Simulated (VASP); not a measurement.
B2SbAs: single point with r2SCAN

The system is B2SbAs.

```
B As Sb
1.0
    -5.25809    2.50579    2.67155
     2.63155    0.12297    2.55358
     2.73310    2.69249    0.02141
B As Sb
2 1 1
Direct
  0.00230 0.95263 0.03746
  0.49123 0.52818 0.46084
  0.11263 0.34133 0.45966
  0.63573 0.88891 0.90716
```

```yaml
Program: VASP 6.6.1
Task: single point
Functional: r2SCAN
Potentials_or_basis: VASP PAW PBE potentials, release 64 (B, As, Sb)
Cutoff: 460 eV
k_mesh: 3 × 6 × 6, shifted
Occupations: fermi-dirac, width 0.1342 eV
Spin: no spin polarisation
Dipole_correction: no
Further_INCAR_settings: ALGO = Normal; EDIFF = 1e-06; NBANDS = 16
```

The pressure is -7.3 GPa. The largest force is 2.982 eV/Å. The band gap on the k mesh is 0.24 eV.

Forces on the atoms (eV/Å):
```
B    0.775  1.148  0.476
B    1.879  1.928 -1.283
As  -2.248 -0.449  1.099
Sb  -0.405 -2.627 -0.293
```

Stress tensor (GPa, compression positive):
```
-8.23 -3.48  0.49
-3.48 -7.29 -2.72
 0.49 -2.72 -6.31
```

Levels at points of the mesh, in eV from the valence-band top:
| k point | band 4 | band 5 | band 6 | band 7 | band 8 | band 9 | band 10 | band 11 | band 12 | band 13 |
| --- | --- | --- | --- | --- | --- | --- | --- | --- | --- | --- |
| (0.17, 0.08, 0.08) | -3.26 | -2.07 | -1.99 | -1.46 | -0.62 | 1.37 | 2.02 | 2.74 | 3.44 | 3.81 |

It took 2.6 min on 1 thread of Intel Xeon 8481C, on a shared host, peak memory 0.23 GiB.

Caveat: the cell stands under tension; semilocal functionals underestimate gaps, and a narrow one can read as zero; the PAW data sets were made with another functional, which shifts forces and pressure a little; spin-orbit coupling is left out, which moves the levels of the heavy elements; a shifted mesh leaves out Γ, where band edges can lie. A k mesh can miss the band edges.
